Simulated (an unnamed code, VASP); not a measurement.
One calculation of Sc, two programs

Contents of INCAR:

```
PREC = Accurate
ENCUT = 600
EDIFF = 1E-7
ISMEAR = -1
SIGMA = 0.15
LREAL = F
LASPH = T
NELM = 60
ALGO = Fast
ISIF = 3
LWAVE = F
LCHARG = F
GGA = CA
IBRION = 2
NSW = 80
EDIFFG = -0.001
```

File KPOINTS:

```
Automatic mesh
0
Gamma
  21 21 12
```

The input POSCAR:

```
Sc
1.0
    3.2309204775      0.0000000028      0.0000000000
   -1.6154602412      2.7980592098      0.0000000000
    0.0000000000      0.0000000000      4.9838547587
Sc
2
Direct
    0.3333333333      0.6666666667      0.2500000000
    0.6666666667      0.3333333333      0.7500000000
```

Input for the unnamed code:

```yaml
crystal:
  lattice:
    - [3.2309204775, 2.8e-09, 0.0]
    - [-1.6154602412, 2.7980592098, 0.0]
    - [0.0, 0.0, 4.9838547587]
  atoms:
    - { symbol: Sc, position: [0.3333333333, 0.6666666667, 0.25] }
    - { symbol: Sc, position: [0.6666666667, 0.3333333333, 0.75] }
basis:
  ecutwfc: 420
kpoints:
  mp_grid: { grid: [21, 21, 12] }
hamiltonian:
  xc: lda
  pseudopotentials: { kind: paw, paw: { folder: soft_1 } }
scf:
  occupations: { method: fermi_dirac, width: 0.15 }
output:
  forces: true
  stress: true
  eigenvalues: true
relax:
  adjacent_minimum: "off"
  f_tol: 0.001
  max_steps: 60
  cell: { stress_tol: 0.01 }
```

Alike in both runs: task relaxation of cell and atoms; functional LDA; k mesh 21 × 21 × 12; occupations fermi-dirac, width 0.15 eV; no spin polarisation.

|  | VASP | unnamed code |
| --- | --- | --- |
| version | VASP 6.6.1 | unnamed code |
| potentials or method | VASP PAW LDA potentials, release 64 (Sc_sv) | scalar-relativistic, plane waves, PAW |
| plane-wave cutoff (eV) | 600 | 420 |
| valence electrons in the cell | 22 | 22 |

|  | VASP | unnamed code | unnamed code less VASP |
| --- | --- | --- | --- |
| gap on the k mesh at the Fermi level, each at its own relaxed structure (eV) | none | none | - |
| relaxed volume (Å³/atom) | 22.71 | 22.66 | -0.049 |
| relaxed length of the cell vector where the two differ most in proportion (Å) | 5.035 | 5.031 | -0.0038 |

The unnamed code warns that its potentials were made for another functional, while VASP's fit it. LDA's correlation is that of Perdew and Zunger in VASP and of Perdew and Wang (1992) in the unnamed code. A gap of «none» marks a metal or a gap that the smearing closes.

Time and hardware:

|  | unnamed code | VASP |
| --- | --- | --- |
| wall time | 20 s | not given |
| run on | 4 threads | 1 core |
| processor | Arm Neoverse V1 | Intel Xeon 6975P-C (Granite Rapids) |
| launch command | `dft run input.yaml --threads 4 --pin off --max-ram 10240MiB --backend cpu --events-out ev --progress --plain --runs-dir out` | `mpirun -np 1 vasp_std > vasp.out` |

Each run was timed once on a host shared with other jobs, which can slow it. The unnamed code's time covers its whole relaxation, of 5 steps. The unnamed code was a development build.
